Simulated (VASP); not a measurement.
Write the native input for VASP 6.6.1 that does the following.

```yaml
Task: relaxation of the atoms
Functional: LDA
Potentials_or_basis: VASP PAW LDA potentials, release 64 (Mo_sv, F)
Cutoff: 520 eV
k_mesh: 2 × 2 × 2, shifted
Occupations: gaussian, width 0.01 eV
Spin: no spin polarisation
Dipole_correction: no
Further_INCAR_settings: ALGO = Normal; EDIFF = 1e-06; IBRION = 2; EDIFFG = -0.1; NSW = 60
```

The structure of MoF6 lies in POSCAR:

```
MoF6
1.0
   -3.1673430000      3.1673430000      3.1673430000
    3.1673430000     -3.1673430000      3.1673430000
    3.1673430000      3.1673430000     -3.1673430000
Mo F
1 6
Direct
    0.0000000000      0.0000000000      0.0000000000
    0.7106710000      0.7106710000      0.0000000000
    0.2893290000      0.2893290000      0.0000000000
    0.0000000000      0.2893290000      0.2893290000
    0.0000000000      0.7106710000      0.7106710000
    0.7106710000      0.0000000000      0.7106710000
    0.2972220000      0.0078930000      0.3051150000
```

The input as run:

INCAR

```
SYSTEM = MoF6
PREC     = Accurate       ! precision mode
ENCUT    = 520            ! plane-wave cutoff, eV
EDIFF    = 1E-6           ! SCF threshold, eV
ISMEAR   = 0              ! smearing method
SIGMA    = 0.01           ! smearing width, eV
LREAL    = .FALSE.        ! projectors in reciprocal space
LASPH    = .TRUE.         ! aspherical terms in the spheres
NELM     = 100            ! most SCF steps
ALGO     = Normal         ! electronic algorithm
ISIF     = 2              ! what is computed and relaxed
LWAVE    = .FALSE.        ! write WAVECAR
LCHARG   = .FALSE.        ! write CHGCAR
IBRION   = 2              ! ionic algorithm
NSW      = 60             ! ionic steps
EDIFFG   = -0.1           ! ionic threshold
```

KPOINTS

```
Automatic mesh
0
Gamma
  2 2 2
  0.5 0.5 0.5
```

Potentials or basis: VASP PAW LDA potentials, release 64 (Mo_sv, F).

Command:

```console
$ cat potpaw_LDA.64/Mo_sv/POTCAR potpaw_LDA.64/F/POTCAR > POTCAR
$ mpirun -np 1 vasp_std > vasp.out
```

Results of the run:

```
Energy gained by relaxing    : 7.1 meV/atom
Ionic steps                  : 5
Pressure after relaxing      : -0.3 GPa
Largest force after relaxing : 0.095 eV/Å
Band gap on the k mesh       : 4.37 eV, indirect (least direct gap 4.42 eV)
```

Caveat: the k points lie up to 0.70 Å⁻¹ apart; the relaxation stopped at a loose force limit of 0.1 eV/Å, so its end isn't a converged minimum.

Run time: 52 s on 1 thread of Intel(R) Xeon(R) Platinum 8375C CPU @ 2.90GHz (Ice Lake) (shared host), peak memory 0.21 GiB.
